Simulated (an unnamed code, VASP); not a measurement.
One calculation of V3Si2, two programs

```
V Si
1.0
     3.76198    0.00000    0.00000
    -1.88099    3.25797    0.00000
     0.00000    0.00000    6.07855
V Si
3 2
Direct
  0.00000 0.00000 0.00000
  0.33333 0.66667 0.62539
  0.66667 0.33333 0.37461
  0.33333 0.66667 0.20288
  0.66667 0.33333 0.79712
```

Alike in both runs: functional PBE; k mesh 6 × 6 × 4; occupations gaussian, width 0.1 eV; no spin polarisation.

The unnamed code relaxed the structure, and its values are those at the end. VASP's run is a single point on that final structure, the one shown.

|  | VASP | unnamed code |
| --- | --- | --- |
| version | VASP 6.6.1 | unnamed code |
| potentials or method | VASP PAW PBE potentials, release 64 (V_sv, Si) | scalar-relativistic, plane waves, PAW |
| plane-wave cutoff (eV) | 520 | 420 |
| valence electrons in the cell | 47 | 47 |

```tsv
	VASP	unnamed code	unnamed code less VASP
gap on the k mesh at the Fermi level (eV)	none	none	-
pressure (GPa)	0.2	0.1	-0.07
```

A gap of «none» marks a metal or a gap that the smearing closes. With one functional, cell and mesh, what is left measures potentials, basis and numerics.

How long it took:

- unnamed code: 26 s of wall time on 1 thread of an Arm Neoverse V1, started by `dft run input.yaml --threads 1 --pin off --max-ram 2560MiB --backend cpu --events-out ev --progress --plain --runs-dir out`.

Each run was timed once on a host shared with other jobs, which can slow it. The unnamed code's time covers its whole relaxation, of 7 steps. The unnamed code was a development build.
